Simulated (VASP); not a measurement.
# Al32Cu (a cell with a defect) in VASP: relaxation of the atoms with PBE

Aim: the relaxation of the atoms of Al32Cu (a cell with a defect) with PBE.

Everything below comes from runs of VASP 6.6.1. Logs are shortened: lines on timing, memory, paths and dates and some standing lists are left out, and cuts for length are marked.

### 1 The cell of the first run

The cell holds a defect, 33 atoms: a = 8.100 Å, b = 8.100 Å, c = 8.100 Å, α = 90.00°, β = 90.00°, γ = 90.00°.

### 2 Relaxation of the atoms, PBE

File INCAR:

```
ALGO = Normal ; EDIFF = 1E-6
EDIFFG = -0.08 ; ENCUT = 520
GGA = PE ; IBRION = 2
ISIF = 2 ; ISMEAR = -1
KPAR = 2 ; LASPH = T
LCHARG = F ; LREAL = Auto
LWAVE = F ; NELM = 100
NSW = 45 ; PREC = Accurate
SIGMA = 0.15
```

File KPOINTS:

```
k-points
0
Gamma
  2 2 2
```

File POSCAR:

```
Al32Cu
1.0
    8.1000000000      0.0000000000      0.0000000000
    0.0000000000      8.1000000000      0.0000000000
    0.0000000000      0.0000000000      8.1000000000
Al Cu
32 1
Direct
    0.5000000000      0.0000000000      0.0000000000
    0.7500000000      0.2500000000      0.0000000000
    0.7500000000      0.0000000000      0.2500000000
    0.0000000000      0.0000000000      0.0000000000
    0.2500000000      0.2500000000      0.0000000000
    0.5000000000      0.5000000000      0.0000000000
    0.7500000000      0.7500000000      0.0000000000
    0.2500000000      0.0000000000      0.2500000000
    0.5000000000      0.2500000000      0.2500000000
    0.7500000000      0.5000000000      0.2500000000
    0.5000000000      0.0000000000      0.5000000000
    0.7500000000      0.2500000000      0.5000000000
    0.7500000000      0.0000000000      0.7500000000
    0.0000000000      0.5000000000      0.0000000000
    0.2500000000      0.7500000000      0.0000000000
    0.0000000000      0.2500000000      0.2500000000
    0.2500000000      0.5000000000      0.2500000000
    0.5000000000      0.7500000000      0.2500000000
    0.0000000000      0.0000000000      0.5000000000
    0.2500000000      0.2500000000      0.5000000000
    0.5000000000      0.5000000000      0.5000000000
    0.7500000000      0.7500000000      0.5000000000
    0.2500000000      0.0000000000      0.7500000000
    0.5000000000      0.2500000000      0.7500000000
    0.7500000000      0.5000000000      0.7500000000
    0.0000000000      0.7500000000      0.2500000000
    0.0000000000      0.5000000000      0.5000000000
    0.2500000000      0.7500000000      0.5000000000
    0.0000000000      0.2500000000      0.7500000000
    0.2500000000      0.5000000000      0.7500000000
    0.5000000000      0.7500000000      0.7500000000
    0.0000000000      0.7500000000      0.7500000000
    0.0007780000      0.7585083000     -0.0035203000
```

Potentials or basis: VASP PAW PBE potentials, release 64 (Al, Cu).

The run is started by

```sh
$ cat potpaw_PBE.64/Al/POTCAR potpaw_PBE.64/Cu/POTCAR > POTCAR
$ mpirun -np 4 vasp_std > vasp.out
```

OUTCAR:

```text
EDIFF = 1E-6
   EDIFFG = -0.08
   ENCUT = 520
   GGA = PE
   IBRION = 2
   ISIF = 2
   ISMEAR = -1
   LASPH = T
   LREAL = Auto
   NELM = 100
   NSW = 45
   PREC = Accurate

 ion  position               nearest neighbor table
   1  0.500  0.000  0.000-   2 2.86   3 2.86   5 2.86   7 2.86   8 2.86   9 2.86  13 2.86  15 2.86
                            18 2.86  23 2.86  24 2.86  31 2.86
   2  0.750  0.250  0.000-   1 2.86   3 2.86   4 2.86   6 2.86   9 2.86  10 2.86  13 2.86  14 2.86
                            16 2.86  24 2.86  25 2.86  29 2.86
   3  0.750  0.000  0.250-   1 2.86   2 2.86   4 2.86   7 2.86   9 2.86  11 2.86  12 2.86  16 2.86
                            18 2.86  19 2.86  22 2.86  26 2.86
   4  0.000  0.000  0.000-  33 1.96   3 2.86   5 2.86   7 2.86   8 2.86  13 2.86  15 2.86  16 2.86
                            23 2.86  26 2.86  29 2.86  32 2.86   2 2.86
   5  0.250  0.250  0.000-   1 2.86   4 2.86   6 2.86   8 2.86   9 2.86  14 2.86  16 2.86  17 2.86
                            23 2.86  24 2.86  29 2.86  30 2.86
   6  0.500  0.500  0.000-   2 2.86   5 2.86   7 2.86   9 2.86  10 2.86  15 2.86  17 2.86  18 2.86
                            24 2.86  25 2.86  30 2.86  31 2.86
   7  0.750  0.750  0.000-  33 2.03   3 2.86   4 2.86   6 2.86  10 2.86  13 2.86  14 2.86  18 2.86
                            25 2.86  26 2.86  31 2.86  32 2.86   1 2.86
   8  0.250  0.000  0.250-   1 2.86   4 2.86   5 2.86   9 2.86  11 2.86  15 2.86  16 2.86  18 2.86
                            19 2.86  20 2.86  26 2.86  28 2.86
   9  0.500  0.250  0.250-   1 2.86   2 2.86   3 2.86   5 2.86   6 2.86   8 2.86  10 2.86  11 2.86
[... 32 lines left out ...]
                            27 2.86  29 2.86  31 2.86  32 2.86
  26  0.000  0.750  0.250-  33 2.05   4 2.86   7 2.86   8 2.86  10 2.86  14 2.86  15 2.86  17 2.86
                            19 2.86  22 2.86  27 2.86  28 2.86   3 2.86
  27  0.000  0.500  0.500-  10 2.86  12 2.86  16 2.86  17 2.86  20 2.86  22 2.86  25 2.86  26 2.86
                            28 2.86  29 2.86  30 2.86  32 2.86
  28  0.250  0.750  0.500-   8 2.86  11 2.86  17 2.86  18 2.86  19 2.86  21 2.86  23 2.86  26 2.86
                            27 2.86  30 2.86  31 2.86  32 2.86
  29  0.000  0.250  0.750-   2 2.86   4 2.86   5 2.86  12 2.86  13 2.86  14 2.86  19 2.86  20 2.86
                            23 2.86  25 2.86  27 2.86  30 2.86
  30  0.250  0.500  0.750-   5 2.86   6 2.86  14 2.86  15 2.86  20 2.86  21 2.86  24 2.86  27 2.86
                            28 2.86  29 2.86  31 2.86  32 2.86
  31  0.500  0.750  0.750-   1 2.86   6 2.86   7 2.86  11 2.86  13 2.86  15 2.86  21 2.86  22 2.86
                            23 2.86  25 2.86  28 2.86  30 2.86
  32  0.000  0.750  0.750-  33 2.00   7 2.86  13 2.86  14 2.86  15 2.86  19 2.86  22 2.86  23 2.86
                            25 2.86  27 2.86  28 2.86  30 2.86   4 2.86
  33  0.001  0.759  0.996-   4 1.96  32 2.00  15 2.02   7 2.03  26 2.05  14 2.09

  LATTYP: Found a simple cubic cell.
 ALAT       =     8.1000000000

  Lattice vectors:

 A1 = (   8.1000000000,   0.0000000000,   0.0000000000)
 A2 = (   0.0000000000,   8.1000000000,   0.0000000000)
 A3 = (   0.0000000000,   0.0000000000,   8.1000000000)

Analysis of symmetry for initial positions (statically):
[... 204 lines left out ...]
  volume of cell :      531.44
 maximum number of plane-waves:     14400
   NGX = 31   NGY = 31   NGZ = 31

--------------------------------------- Ionic step        1  -------------------------------------------

 number of electron     106.9999999 magnetization

 Free energy of the ion-electron system (eV)
  ---------------------------------------------------
  ext. energy  EPLUGINS =         0.00000000
  ---------------------------------------------------
  free energy    TOTEN  =      -119.06690522 eV

  energy without entropy =     -118.01797240  energy(sigma->0) =     -118.54243881

------------------------ aborting loop because EDIFF is reached ----------------------------------------

  FORCE on cell =-STRESS in cart. coord.  units (eV):
  Direction    XX          YY          ZZ          XY          YZ          ZX
  --------------------------------------------------------------------------------------
  -------------------------------------------------------------------------------------
  Total       19.2687275     19.8911873     19.3735024     -0.0294449      0.1330665      0.0118276
  in kB       58.0909611     59.9675399     58.4068343     -0.0887700      0.4011661      0.0356577
  external PRESSURE =      58.8217784 kB  Pullay stress =       0.0000000 kB
[... 182 lines left out ...]
  FREE ENERGIE OF THE ION-ELECTRON SYSTEM (eV)
  ---------------------------------------------------
  free  energy   TOTEN  =      -122.7840922571 eV

  energy  without entropy=     -121.8573440907  energy(sigma->0) =     -122.32071817

[... ionic steps 4 to 7 ...]

--------------------------------------- Ionic step        8  -------------------------------------------

 number of electron     106.9999996 magnetization

------------------------ aborting loop because EDIFF is reached ----------------------------------------
[... 129 lines left out ...]
--------------------------------------- Ionic step       10  -------------------------------------------

 number of electron     106.9999998 magnetization

 Free energy of the ion-electron system (eV)
  ---------------------------------------------------
  ext. energy  EPLUGINS =         0.00000000
  ---------------------------------------------------
  free energy    TOTEN  =      -123.18645084 eV

  energy without entropy =     -122.31130233  energy(sigma->0) =     -122.74887659

 E-fermi :   7.8886     XC(G=0): -10.2989

 val. band max:        7.7902831039   @ k =   0.0000   0.5000   0.0000
 cond. band min:       7.9687002436   @ k =   0.0000   0.0000   0.0000
 fundamental gap:      0.1784171397
 Fermi energy:         7.8886164542

 k-point     1 :       0.0000    0.0000    0.0000
  band No.  band energies     occupation
      1      -3.0680      2.00000
      2      -0.9982      2.00000
      3      -0.9954      2.00000
      4      -0.7456      2.00000
      5      -0.7455      2.00000
      6      -0.7453      2.00000
[... 533 lines left out ...]
     64      11.2182      0.00000
     65      11.3865      0.00000
 [bands above 65 left out]

------------------------ aborting loop because EDIFF is reached ----------------------------------------

  FORCE on cell =-STRESS in cart. coord.  units (eV):
  Direction    XX          YY          ZZ          XY          YZ          ZX
  --------------------------------------------------------------------------------------
  -------------------------------------------------------------------------------------
  Total        9.4700673      9.4030146      9.4534230     -0.0034352      0.0175038      0.0011375
  in kB       28.5501629     28.3480137     28.4999839     -0.0103564      0.0527700      0.0034293
  external PRESSURE =      28.4660535 kB  Pullay stress =       0.0000000 kB
[... 48 lines left out ...]
  FREE ENERGIE OF THE ION-ELECTRON SYSTEM (eV)
  ---------------------------------------------------
  free  energy   TOTEN  =      -123.1864508401 eV

  energy  without entropy=     -122.3113023304  energy(sigma->0) =     -122.74887659

 reached required accuracy - stopping structural energy minimisation
```

OSZICAR:

```text
N       E                     dE             d eps       ncg     rms          rms(c)
DAV:   1     0.327962921071E+03    0.32796E+03   -0.37468E+04  1120   0.127E+03
DAV:   2    -0.757985927320E+02   -0.40376E+03   -0.37938E+03  1174   0.220E+02
DAV:   3    -0.119880443524E+03   -0.44082E+02   -0.40836E+02  1456   0.687E+01
DAV:   4    -0.121642840879E+03   -0.17624E+01   -0.17341E+01  1376   0.128E+01
[... 89 lines left out ...]
DAV:   2    -0.123186526143E+03   -0.46083E-04   -0.30171E-03  1592   0.308E-01    0.632E-02
DAV:   3    -0.123186481749E+03    0.44394E-04   -0.38495E-04  1578   0.228E-01    0.400E-02
DAV:   4    -0.123186456907E+03    0.24842E-04   -0.10764E-04  1656   0.127E-01    0.214E-02
DAV:   5    -0.123186451063E+03    0.58434E-05   -0.21033E-05  1676   0.286E-02    0.515E-03
DAV:   6    -0.123186450840E+03    0.22321E-06   -0.17687E-06   882   0.118E-02
  10 F= -.12318645E+03 E0= -.12274888E+03  d E =-.157478E-02
```

Wall time 22 min (4 MPI ranks of Intel Xeon Platinum 8259CL at 2.50GHz (Skylake/Cascade Lake), shared host); peak memory 0.4 GiB.

Results:

```
Free energy                  : -123.1865 eV
Energy gained by relaxing    : 124.8 meV/atom
Ionic steps                  : 10
Pressure after relaxing      : 2.8 GPa
Largest force after relaxing : 0.016 eV/Å
Band gap on the k mesh       : zero (an odd number of electrons rules out a gap without spin polarisation)
```

Forces on the atoms (eV/Å):
```
Al   0.000  0.014 -0.001
Al  -0.002 -0.004 -0.001
Al   0.003 -0.002 -0.003
Al   0.001 -0.016 -0.002
Al   0.002 -0.003 -0.001
Al   0.000 -0.011 -0.001
Al   0.005  0.004 -0.002
Al  -0.003 -0.002 -0.003
Al   0.000 -0.001  0.007
Al   0.002  0.004 -0.002
Al   0.000  0.007  0.000
Al  -0.007 -0.001  0.001
Al   0.002 -0.002  0.002
Al   0.000  0.007  0.000
Al  -0.005  0.005 -0.002
Al   0.000 -0.004  0.002
Al  -0.002  0.004 -0.003
Al   0.000  0.003  0.009
Al   0.000  0.012  0.000
Al   0.006 -0.001  0.001
Al   0.000 -0.009  0.001
Al  -0.009  0.003  0.001
Al  -0.002 -0.002  0.002
Al   0.000 -0.001 -0.006
Al   0.003  0.005  0.002
Al   0.001  0.003 -0.004
Al   0.000 -0.008  0.002
Al   0.009  0.003  0.001
Al   0.000 -0.003 -0.004
Al  -0.003  0.004  0.002
Al  -0.001  0.003 -0.011
Al   0.001  0.005  0.007
Cu  -0.001 -0.016  0.005
```

Step by step:
| step | energy change (eV) | largest force (eV/Å) | pressure (GPa) |
| --- | --- | --- | --- |
| 1 | 0.0000 | 6.5253 | 5.88 |
| 2 | -3.7051 | 1.3518 | 3.21 |
| 3 | -3.7172 | 1.4277 | 3.20 |
| 4 | -3.9746 | 0.3853 | 2.98 |
| 5 | -4.0082 | 0.6877 | 2.94 |
| 6 | -4.0851 | 0.3730 | 2.86 |
| 7 | -4.1031 | 0.1795 | 2.88 |
| 8 | -4.1168 | 0.0823 | 2.86 |
| 9 | -4.1180 | 0.1105 | 2.85 |
| 10 | -4.1195 | 0.0164 | 2.85 |

Final structure:
```
CELL_PARAMETERS angstrom
8.10000 0.00000 0.00000
0.00000 8.10000 0.00000
0.00000 0.00000 8.10000
ATOMIC_POSITIONS crystal
Al 0.50008 0.00922 0.99998
Al 0.74028 0.25091 0.99998
Al 0.74709 0.00312 0.25286
Al 0.99993 0.04221 0.00036
Al 0.25971 0.25089 0.99998
Al 0.50009 0.49077 0.99998
Al 0.71048 0.74950 0.00021
Al 0.25289 0.00307 0.25281
Al 0.49999 0.24999 0.25310
Al 0.74669 0.49685 0.25325
Al 0.49999 0.00311 0.50004
Al 0.74686 0.24997 0.50002
Al 0.74733 0.00289 0.74723
Al 0.99998 0.46207 0.00012
Al 0.28995 0.74946 0.00024
Al 0.00001 0.25094 0.25971
Al 0.25331 0.49688 0.25323
Al 0.50009 0.75007 0.25934
Al 0.00000 0.00926 0.49964
Al 0.25315 0.24996 0.50003
Al 0.50000 0.49702 0.49999
Al 0.74056 0.75006 0.49959
Al 0.25264 0.00284 0.74729
Al 0.49999 0.24995 0.74685
Al 0.74684 0.49700 0.74675
Al 0.99995 0.74958 0.28885
Al 0.00000 0.49073 0.49957
Al 0.25944 0.75006 0.49959
Al 0.00000 0.25086 0.74032
Al 0.25316 0.49703 0.74679
Al 0.50008 0.75006 0.74066
Al 0.99995 0.74941 0.70929
Cu 0.00027 0.75279 0.99881
```

Caveat: the k points lie up to 0.39 Å⁻¹ apart, too coarse for converged energies and pressures of a metal.

The gap in the log of VASP goes by the Fermi energy; the results here count the filled bands.